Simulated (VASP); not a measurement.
# ZnS (P6_3mc) in VASP: notebook, part 2 of 2

VASP 6.6.1. Earlier steps stand in the parts before.

## 4. Single point, revPBE+D4

The input, INCAR:

```
PREC = Accurate ; ENCUT = 500
EDIFF = 1E-6 ; ISMEAR = 0
SIGMA = 0.05 ; LREAL = False
LASPH = True ; NELM = 120
ALGO = Normal ; ISIF = 2
LWAVE = False ; LCHARG = False
GGA = RE ; IVDW = 13
NBANDS = 26 ; GGA_COMPAT = False
```

The input, KPOINTS:

```
regular mesh
0
Gamma
  8 8 4
```

The input, POSCAR:

```
ZnS
1.0
    3.8068506044      0.0000000000      0.0000000000
   -1.9034253022      3.2968293318      0.0000000000
    0.0000000000      0.0000000000      6.2475893789
Zn S
2 2
Direct
    0.3333333333      0.6666666667      0.0054009070
    0.6666666667      0.3333333333      0.5054009070
    0.3333333333      0.6666666667      0.3795990930
    0.6666666667      0.3333333333      0.8795990930
```

Potentials or basis: VASP PAW PBE potentials, release 64 (Zn, S).

On the command line:

```console
cat potpaw_PBE.64/Zn/POTCAR potpaw_PBE.64/S/POTCAR > POTCAR
mpirun -np 1 vasp_std > vasp.out
```

OUTCAR:

```text
PREC = Accurate
   ENCUT = 500
   EDIFF = 1E-6
   ISMEAR = 0
   LREAL = False
   LASPH = True
   NELM = 120
   ISIF = 2
   GGA = RE
   IVDW = 13

 ion  position               nearest neighbor table
   1  0.333  0.667  0.005-   4 2.33   4 2.33   4 2.33   3 2.34
   2  0.667  0.333  0.505-   3 2.33   3 2.33   3 2.33   4 2.34
   3  0.333  0.667  0.380-   2 2.33   2 2.33   2 2.33   1 2.34
   4  0.667  0.333  0.880-   1 2.33   1 2.33   1 2.33   2 2.34

  LATTYP: Found a hexagonal cell.
 ALAT       =     3.8068506044
 C/A-ratio  =     1.6411438294

  Lattice vectors:

 A1 = (   3.8068506044,   0.0000000000,   0.0000000000)
 A2 = (  -1.9034253022,   3.2968293318,   0.0000000000)
 A3 = (   0.0000000000,   0.0000000000,   6.2475893789)

Analysis of symmetry for initial positions (statically):
=====================================================================
 Subroutine PRICEL returns:
 Original cell was already a primitive cell.

 Routine SETGRP: Setting up the symmetry group for a
 hexagonal supercell.

[... 172 lines left out ...]

 E-fermi :   2.5008     XC(G=0):  -9.4925

 val. band max:        2.2684449913   @ k =   0.0000   0.0000   0.0000
 cond. band min:       4.6039526807   @ k =   0.0000   0.0000   0.0000
 fundamental gap:      2.3355076894
 Fermi energy:         2.5008470755

 k-point     1 :       0.0000    0.0000    0.0000
  band No.  band energies     occupation
      1     -10.9313      2.00000
      2      -9.9977      2.00000
      3      -4.0693      2.00000
      4      -4.0547      2.00000
      5      -4.0547      2.00000
      6      -3.9710      2.00000
[... 685 lines left out ...]
     25      11.2184      0.00000
     26      11.2184      0.00000

 [... further k-points ...]

------------------------ aborting loop because EDIFF is reached ----------------------------------------

  DFT-D4 for vdW energy calculation

  Edisp (eV):   -2.23433

  FORCE on cell =-STRESS in cart. coord.  units (eV):
  Direction    XX          YY          ZZ          XY          YZ          ZX
  --------------------------------------------------------------------------------------
  -------------------------------------------------------------------------------------
  Total      -0.60292    -0.60292    -0.59387     0.00000     0.00000     0.00000
  in kB     -12.31960   -12.31960   -12.13466     0.00000     0.00000     0.00000
  external pressure =      -12.26 kB  Pullay stress =        0.00 kB

 VOLUME and BASIS-vectors are now :
 -----------------------------------------------------------------------------
  energy-cutoff  :      500.00
  volume of cell :       78.41
      direct lattice vectors                 reciprocal lattice vectors
     3.806850604  0.000000000  0.000000000     0.262684330  0.151660869  0.000000000
    -1.903425302  3.296829332  0.000000000     0.000000000  0.303321737  0.000000000
     0.000000000  0.000000000  6.247589379     0.000000000  0.000000000  0.160061736

 POSITION                                       TOTAL-FORCE (eV/Angst)
 -----------------------------------------------------------------------------------
     -0.00000      2.19789      0.03374        -0.000000     -0.000000      0.007581
      1.90343      1.09894      3.15754         0.000000      0.000000      0.007581
     -0.00000      2.19789      2.37158        -0.000000     -0.000000     -0.007581
      1.90343      1.09894      5.49537         0.000000     -0.000000     -0.007581
 -----------------------------------------------------------------------------------
    total drift:                               -0.000000     -0.000000     -0.000386

  FREE ENERGIE OF THE ION-ELECTRON SYSTEM (eV)
  ---------------------------------------------------
  free  energy   TOTEN  =       -14.7353668575 eV

  energy  without entropy=      -14.7353668575  energy(sigma->0) =      -14.73536686
```

Run time: 86 s. Hardware: 1 thread of Intel Xeon 8259CL, shared host; peak memory 0.21 GiB.

Results:

```
Free energy                : -14.7354 eV
Pressure                   : -1.2 GPa
Largest force              : 0.008 eV/Å
Band gap on the k mesh     : 2.34 eV
Dispersion energy per atom : -0.559 eV
```

Forces in eV/Å, atoms in the order of the input:
```
Zn   0.000  0.000  0.008
Zn   0.000  0.000  0.008
S    0.000  0.000 -0.008
S    0.000  0.000 -0.008
```

Caveat: the PAW data sets were made with another functional, which shifts forces and pressure a little.

## 5. Single point, revPBE+D4 (19.63 Å³/atom)

The input, INCAR:

```
SYSTEM = ZnS
PREC     = Accurate       ! precision mode
ENCUT    = 500            ! plane-wave cutoff, eV
EDIFF    = 1E-6           ! SCF threshold, eV
ISMEAR   = 0              ! smearing method
SIGMA    = 0.05           ! smearing width, eV
LREAL    = .False.        ! projectors in reciprocal space
LASPH    = .True.         ! aspherical terms in the spheres
NELM     = 120            ! most SCF steps
ALGO     = Normal         ! electronic algorithm
ISIF     = 2              ! what is computed and relaxed
LWAVE    = .False.        ! write WAVECAR
LCHARG   = .False.        ! write CHGCAR
GGA      = RE             ! functional
IVDW     = 13             ! dispersion correction
NBANDS   = 26             ! bands
GGA_COMPAT= .False.
```

The input, KPOINTS:

```
Automatic mesh
0
Gamma
  8 8 4
  0 0 0
```

The input, POSCAR:

```
ZnS
1.0
    3.8086181856      0.0000000000      0.0000000000
   -1.9043090928      3.2983601021      0.0000000000
    0.0000000000      0.0000000000      6.2504902339
Zn S
2 2
Direct
    0.3333333333      0.6666666667      0.0054009070
    0.6666666667      0.3333333333      0.5054009070
    0.3333333333      0.6666666667      0.3795990930
    0.6666666667      0.3333333333      0.8795990930
```

On the command line:

```console
cat potpaw_PBE.64/Zn/POTCAR potpaw_PBE.64/S/POTCAR > POTCAR
mpirun -np 1 vasp_std > vasp.out
```

Run time: 85 s. Hardware: 1 thread of Intel Xeon 8259CL, shared host; peak memory 0.21 GiB.

It converged, with:

```
Free energy                : -14.7345 eV
Pressure                   : -1.3 GPa
Largest force              : 0.007 eV/Å
Band gap on the k mesh     : 2.33 eV
Dispersion energy per atom : -0.558 eV
```

Forces on the atoms (eV/Å):
```
Zn   0.000  0.000  0.007
Zn   0.000  0.000  0.007
S    0.000  0.000 -0.007
S    0.000  0.000 -0.007
```

Levels at points of the mesh, in eV from the valence-band top:
| k point | band 15 | band 16 | band 17 | band 18 | band 19 | band 20 | band 21 | band 22 |
| --- | --- | --- | --- | --- | --- | --- | --- | --- |
| (0.00, 0.00, 0.00) | -0.89 | -0.08 | 0.00 | 0.00 | 2.33 | 3.20 | 6.36 | 6.36 |
| (0.50, 0.00, 0.00) | -3.25 | -2.23 | -1.67 | -0.88 | 3.76 | 4.33 | 5.20 | 6.95 |
| (0.00, 0.00, 0.50) | -0.47 | -0.47 | -0.47 | -0.47 | 3.66 | 3.66 | 6.81 | 6.81 |
| (0.50, 0.00, 0.50) | -1.63 | -1.63 | -1.61 | -1.61 | 3.64 | 3.64 | 5.29 | 5.29 |

Caveat: the PAW data sets were made with another functional, which shifts forces and pressure a little.

## 6. Summary

```csv
level,potentials or basis,cell,gap on the mesh (eV),pressure (GPa),largest force (eV/Å)
RPBE,"VASP PAW PBE potentials, release 64 (Zn, S)","a = 3.807, b = 3.807, c = 6.248 Å, angles 90.0, 90.0, 120.0°, 4 atoms",2.38,4.9,-
LDA,"VASP PAW LDA potentials, release 64 (Zn, S)","a = 3.807, b = 3.807, c = 6.248 Å, angles 90.0, 90.0, 120.0°, 4 atoms",1.98,-3.9,0.01
revPBE+D4,"VASP PAW PBE potentials, release 64 (Zn, S)","a = 3.807, b = 3.807, c = 6.248 Å, angles 90.0, 90.0, 120.0°, 4 atoms",2.34,-1.2,0.01
revPBE+D4,"VASP PAW PBE potentials, release 64 (Zn, S)","a = 3.809, b = 3.809, c = 6.250 Å, angles 90.0, 90.0, 120.0°, 4 atoms",2.33,-1.3,0.01
```

Alike in all rows: task single point; no spin polarisation; k mesh 8 × 8 × 4; cutoff (eV) 500; smearing gaussian 0.05 eV.

Caveats: the PAW data sets were made with another functional, which shifts forces and pressure a little (at least some runs); the cell stands under pressure (at least some runs); the cell stands under tension (at least some runs).

Absolute energies hang on the potentials; compare differences alone.
